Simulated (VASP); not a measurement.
# Zr4Si8H in VASP: notebook

The runs below take Zr4Si8H through single point, with PBEsol.

All numbers are computed with VASP 6.6.1; they aren't measurements. Logs are shortened: lines on timing, memory, paths and dates and some standing lists are left out, and cuts for length are marked.

### Step 1. The cell of the first run

The cell holds a slab with vacuum, 13 atoms: a = 3.657 Å, b = 3.674 Å, c = 31.453 Å, α = 90.00°, β = 90.00°, γ = 90.00°.

### Step 2. Single point, PBEsol

INCAR

```
SYSTEM = Zr4Si8H
ALGO = Normal ; DIPOL = 0.5 0.5 0.482
EDIFF = 1E-6 ; ENCUT = 520
GGA = PS ; IDIPOL = 3
ISIF = 2 ; ISMEAR = 0
LASPH = .True. ; LCHARG = .False.
LDIPOL = .True. ; LREAL = .False.
LWAVE = .False. ; NBANDS = 52
NELM = 80 ; PREC = Accurate
SIGMA = 0.1
```

KPOINTS

```
k-points
0
Gamma
  8 8 1
  0 0 0
```

POSCAR

```
Zr4Si8H
1.0
    3.6567655750      0.0000000000      0.0000000000
    0.0000000000      3.6742585520      0.0000000000
    0.0000000000      0.0000000000     31.4530958601
Si Zr H
8 4 1
Direct
    0.2500000000      0.5000000000      0.2702436682
    0.7500000000      0.0000000000      0.2704583514
    0.2500000000      0.0000000000      0.3611375859
    0.7500000000      0.0000000000      0.4111138191
    0.2500000000      0.0000000000      0.5024279006
    0.7500000000      0.5000000000      0.5023556793
    0.2500000000      0.5000000000      0.5953667887
    0.7500000000      0.5000000000      0.6480932133
    0.7500000000      0.5000000000      0.3376312043
    0.2500000000      0.5000000000      0.4346202008
    0.7500000000      0.0000000000      0.5691137127
    0.2500000000      0.0000000000      0.6619846606
    0.7500000000      0.5000000000      0.7009123399
```

Potentials or basis: VASP PAW PBE potentials, release 64 (Si, Zr_sv, H).

Launch:

```
$ cat potpaw_PBE.64/Si/POTCAR potpaw_PBE.64/Zr_sv/POTCAR potpaw_PBE.64/H/POTCAR > POTCAR
$ mpirun -np 1 vasp_std > vasp.out
```

OUTCAR:

```text
SYSTEM = Zr4Si8H
   EDIFF = 1E-6
   ENCUT = 520
   GGA = PS
   ISIF = 2
   ISMEAR = 0
   LASPH = .True.
   LREAL = .False.
   NELM = 80
   PREC = Accurate

 ion  position               nearest neighbor table
   1  0.250  0.500  0.270-   2 2.59   2 2.59   2 2.59   2 2.59   9 2.80   9 2.80
   2  0.750  0.000  0.270-   1 2.59   1 2.59   1 2.59   1 2.59   9 2.80   9 2.80
   3  0.250  0.000  0.361-   4 2.41   4 2.41   9 2.70   9 2.70   9 2.70   9 2.70  10 2.95  10 2.95

   4  0.750  0.000  0.411-   3 2.41   3 2.41  10 2.70  10 2.70  10 2.70  10 2.70   9 2.95   9 2.95

   5  0.250  0.000  0.502-   6 2.59   6 2.59   6 2.59   6 2.59  11 2.78  11 2.78  10 2.81  10 2.81
[... 5 lines left out ...]
   8  0.750  0.500  0.648-  13 1.66   7 2.47   7 2.47  12 2.63  12 2.63  12 2.63  12 2.63  11 3.09
                            11 3.09
   9  0.750  0.500  0.338-   3 2.70   3 2.70   3 2.70   3 2.70   1 2.80   1 2.80   2 2.80   2 2.80
                             4 2.95   4 2.95  10 3.56  10 3.56
  10  0.250  0.500  0.435-   4 2.70   4 2.70   4 2.70   4 2.70   6 2.81   6 2.81   5 2.81   5 2.81
                             3 2.95   3 2.95   9 3.56   9 3.56
  11  0.750  0.000  0.569-   7 2.72   7 2.72   7 2.72   7 2.72   5 2.78   5 2.78   6 2.79   6 2.79
                             8 3.09   8 3.09  12 3.45  12 3.45
  12  0.250  0.000  0.662-   8 2.63   8 2.63   8 2.63   8 2.63   7 2.79   7 2.79  11 3.45  11 3.45

  13  0.750  0.500  0.701-   8 1.66

  LATTYP: Found a simple orthorhombic cell.
 ALAT       =     3.6567655750
 B/A-ratio  =     1.0047837294
 C/A-ratio  =     8.6013432404

  Lattice vectors:

 A1 = (   3.6567655750,   0.0000000000,   0.0000000000)
 A2 = (   0.0000000000,   3.6742585520,   0.0000000000)
 A3 = (   0.0000000000,   0.0000000000,  31.4530958601)

Analysis of symmetry for initial positions (statically):
=====================================================================
 Subroutine PRICEL returns:
 Original cell was already a primitive cell.

 Routine SETGRP: Setting up the symmetry group for a
 simple orthorhombic supercell.

 Subroutine GETGRP returns: Found  4 space group operations
 (whereof  2 operations were pure point group operations)
 out of a pool of  8 trial point group operations.

The static configuration has the point symmetry C_1h.
 The point group associated with its full space group is C_2v.

Analysis of symmetry for dynamics (positions and initial velocities):
=====================================================================
 Subroutine PRICEL returns:
 Original cell was already a primitive cell.

 Routine SETGRP: Setting up the symmetry group for a
 simple orthorhombic supercell.

 Subroutine GETGRP returns: Found  4 space group operations
 (whereof  2 operations were pure point group operations)
 out of a pool of  8 trial point group operations.

The dynamic configuration has the point symmetry C_1h.
 The point group associated with its full space group is C_2v.

 Subroutine INISYM returns: Found  4 space group operations
 (whereof  2 operations are pure point group operations),
 and found     1 'primitive' translations

----------------------------------------------------------------------------------------

                                     Primitive cell

  volume of cell :     422.6007

  direct lattice vectors                    reciprocal lattice vectors
     3.656765575  0.000000000  0.000000000     0.273465712  0.000000000  0.000000000
     0.000000000  3.674258552  0.000000000     0.000000000  0.272163754  0.000000000
     0.000000000  0.000000000 31.453095860     0.000000000  0.000000000  0.031793373

  length of vectors
     3.656765575  3.674258552 31.453095860     0.273465712  0.272163754  0.031793373

  position of ions in fractional coordinates (direct lattice)
     0.250000000  0.500000000  0.270243668
     0.750000000  0.000000000  0.270458351
     0.250000000  0.000000000  0.361137586
     0.750000000  0.000000000  0.411113819
     0.250000000  0.000000000  0.502427901
     0.750000000  0.500000000  0.502355679
     0.250000000  0.500000000  0.595366789
     0.750000000  0.500000000  0.648093213
[... 36 lines left out ...]

  Length of vectors
     0.034183214  0.034020469  0.031793373

  Shift w.r.t. Gamma in fractional coordinates (k-lattice)
     0.000000000  0.000000000  0.000000000

 Subroutine IBZKPT returns following result:
 ===========================================

 Found     25 irreducible k-points:

 Following reciprocal coordinates:
            Coordinates               Weight
  0.000000  0.000000  0.000000      1.000000
  0.125000  0.000000  0.000000      2.000000
  0.250000  0.000000  0.000000      2.000000
  0.375000  0.000000  0.000000      2.000000
  0.500000  0.000000  0.000000      1.000000
  0.000000  0.125000  0.000000      2.000000
[... 16 lines left out ...]
  0.250000  0.500000  0.000000      2.000000
  0.375000  0.500000  0.000000      2.000000
   k-points           NKPTS =     25   k-points in BZ     NKDIM =     25   number of bands    NBANDS=     52
   number of dos      NEDOS =    301   number of ions     NIONS =     13
   total plane-waves  NPLWV = 188160
   dimension x,y,z NGX =    28 NGY =   28 NGZ =  240
   dimension x,y,z NGXF=    56 NGYF=   56 NGZF=  480
   ions per type =               8   4   1
   NGX,Y,Z   is equivalent  to a cutoff of  12.73, 12.67, 12.69 a.u.
   NGXF,Y,Z  is equivalent  to a cutoff of  25.46, 25.34, 25.37 a.u.
 SYSTEM =  Zr4Si8H
   PREC   = accura    normal or accurate (medium, high low for compatibility)
   ISTART =      0    job   : 0-new  1-cont  2-samecut
   ICHARG =      2    charge: 1-file 2-atom 10-const
   ISPIN  =      1    spin polarized calculation?
   LNONCOLLINEAR =      F non collinear calculations
   LSORBIT =      F    spin-orbit coupling
   LASPH  =      T    aspherical Exc in radial PAW
   ENCUT  =  520.0 eV  38.22 Ry    6.18 a.u.   6.80  6.83 58.48*2*pi/ulx,y,z
   NELM   =     80;   NELMIN=  2; NELMDL= -5     # of ELM steps
   EDIFF  = 0.1E-05   stopping-criterion for ELM
   LREAL  =      F    real-space projection
   EDIFFG = 0.1E-04   stopping-criterion for IOM
   NSW    =      0    number of steps for IOM
   IBRION =     -1    ionic relax: 0-MD 1-quasi-New 2-CG
   NFREE  =      0    steps in history (QN), initial steepest desc. (CG)
   ISIF   =      2    stress and relaxation
   ISYM   =      2    0-nonsym 1-usesym 2-fastsym
   POTIM  = 0.5000    time-step for ionic-motion
   TEBEG  =    0.0;   TEEND  =   0.0 temperature during run
   PSTRESS=    0.0 pullay stress
   NELECT =      81.0000    total number of electrons
   NUPDOWN=      -1.0000    fix difference up-down
   EMIN   =  10.00;   EMAX   =-10.00  energy-range for DOS
   EFERMI =   0.00;   METHOD = LEGACY
   ISMEAR =     0;   SIGMA  =   0.10  broadening in eV -4-tet -1-fermi 0-gaus
   EFERMI_NEDOS =   21; number of points for ismear=-14 and -15
   IALGO  =     38    algorithm
   IMIX   =      4    mixing-type and parameters
     AMIX     =   0.40;   BMIX     =  1.00
     AMIX_MAG =   1.60;   BMIX_MAG =  1.00
  volume/ion in A,a.u.               =      32.51       219.37
  Fermi-wavevector in a.u.,A,eV,Ry     =   0.943901  1.783714 12.122097  0.890949
  Thomas-Fermi vector in A             =   2.071653
   LORBIT       =      0    0 simple, 1 ext, 2 COOP (PROOUT), +10 PAW based schemes
   GGA     = PS    functional components
   LHFCALC =     F    Hartree Fock is set to
   AEXX    =    0.0000 exact exchange contribution
   IVDW    =     0    specifies the selected vdW correction
   LEPSILON=     F    determine dielectric tensor
   LRPA    =     F    only Hartree local field effects (RPA)
 non-spin polarized calculation
 Gauss-broadening in eV      SIGMA  =   0.10
  energy-cutoff  :      520.00
  volume of cell :      422.60
 maximum number of plane-waves:     11452
 NGX is ok and might be reduce to    28

 dipolmoment           0.000000      0.000000      0.361622 electrons x Angstroem

 number of electron      80.9999998 magnetization

 dipolmoment           0.000000      0.000000     -0.114864 electrons x Angstroem

 Free energy of the ion-electron system (eV)
  ---------------------------------------------------
  ext. energy  EPLUGINS =         0.00000000
  ---------------------------------------------------
  free energy    TOTEN  =       -90.30274895 eV

  energy without entropy =      -90.27308242  energy(sigma->0) =      -90.28791569

 E-fermi :   2.3389     XC(G=0):  -5.9940

 val. band max:        2.3341149740   @ k =   0.5000   0.5000   0.0000
 cond. band min:       2.3392827767   @ k =   0.5000   0.0000   0.0000
 fundamental gap:      0.0051678027
 Fermi energy:         2.3389360446

 k-point     1 :       0.0000    0.0000    0.0000
  band No.  band energies     occupation
      1     -46.3651      2.00000
      2     -46.0487      2.00000
      3     -45.9964      2.00000
      4     -45.9706      2.00000
      5     -24.6680      2.00000
      6     -24.4352      2.00000
[... 1309 lines left out ...]
     51       5.6401      0.00000
     52       5.8615      0.00000

 [... further k-points ...]

------------------------ aborting loop because EDIFF is reached ----------------------------------------

 vacuum level on the upper side and lower side of the slab       (xc-potential included)        -0.916         0.631

  FORCE on cell =-STRESS in cart. coord.  units (eV):
  Direction    XX          YY          ZZ          XY          YZ          ZX
  --------------------------------------------------------------------------------------
  -------------------------------------------------------------------------------------
  Total       -2.9545572     -2.1429694      1.5770404      0.0000000      0.0000000      0.0000000
  in kB      -11.2014116     -8.1244941      5.9789260      0.0000000      0.0000000      0.0000000
  external PRESSURE =      -4.4489932 kB  Pullay stress =       0.0000000 kB

 VOLUME and BASIS-vectors are now :
 -----------------------------------------------------------------------------
  energy-cutoff  :      520.00
  volume of cell :      422.60
      direct lattice vectors                 reciprocal lattice vectors
     3.656765575  0.000000000  0.000000000     0.273465712  0.000000000  0.000000000
     0.000000000  3.674258552  0.000000000     0.000000000  0.272163754  0.000000000
     0.000000000  0.000000000 31.453095860     0.000000000  0.000000000  0.031793373

 POSITION                                       TOTAL-FORCE (eV/Angst)
 -----------------------------------------------------------------------------------
      0.91419      1.83713      8.50000         0.000000      0.000000     -0.165489
      2.74257      0.00000      8.50675         0.000000      0.000000     -0.251485
      0.91419      0.00000     11.35890         0.000000      0.000000     -0.356137
      2.74257      0.00000     12.93080         0.000000      0.000000      0.066385
      0.91419      0.00000     15.80291         0.000000      0.000000     -0.004544
      2.74257      1.83713     15.80064         0.000000      0.000000      0.026438
      0.91419      1.83713     18.72613         0.000000      0.000000     -0.212922
      2.74257      1.83713     20.38454         0.000000      0.000000     -0.356876
      2.74257      1.83713     10.61955         0.000000      0.000000      0.675593
      0.91419      1.83713     13.67015         0.000000      0.000000      0.035487
      2.74257      0.00000     17.90039         0.000000      0.000000     -0.110112
      0.91419      0.00000     20.82147         0.000000      0.000000      0.659675
      2.74257      1.83713     22.04586         0.000000      0.000000     -0.006012
 -----------------------------------------------------------------------------------
    total drift:                               -0.000000      0.000000      0.000209

  FREE ENERGIE OF THE ION-ELECTRON SYSTEM (eV)
  ---------------------------------------------------
  free  energy   TOTEN  =       -90.3027489466 eV

  energy  without entropy=      -90.2730824245  energy(sigma->0) =      -90.28791569

 vacuum level on the upper side and lower side of the slab         5.938         7.513
```

Run time: 64 min. Hardware: 1 thread of Intel Xeon 8259CL, shared host; peak memory 0.71 GiB.

What came out:

| Quantity | Value |
| --- | --- |
| Free energy | -90.3027 eV |
| Largest force | 0.676 eV/Å |
| Band gap on the k mesh | zero (an odd number of electrons rules out a gap without spin polarisation) |

Forces on the atoms (eV/Å):
```
Si   0.000  0.000 -0.165
Si   0.000  0.000 -0.251
Si   0.000  0.000 -0.356
Si   0.000  0.000  0.066
Si   0.000  0.000 -0.005
Si   0.000  0.000  0.026
Si   0.000  0.000 -0.213
Si   0.000  0.000 -0.357
Zr   0.000  0.000  0.676
Zr   0.000  0.000  0.035
Zr   0.000  0.000 -0.110
Zr   0.000  0.000  0.660
H    0.000  0.000 -0.006
```

Caveat: the PAW data sets were made with another functional, which shifts forces and pressure a little; an odd number of electrons without spin polarisation forces a metal; a magnetic or distorted state may lie lower.

(Part 1 of 2 ends here.)
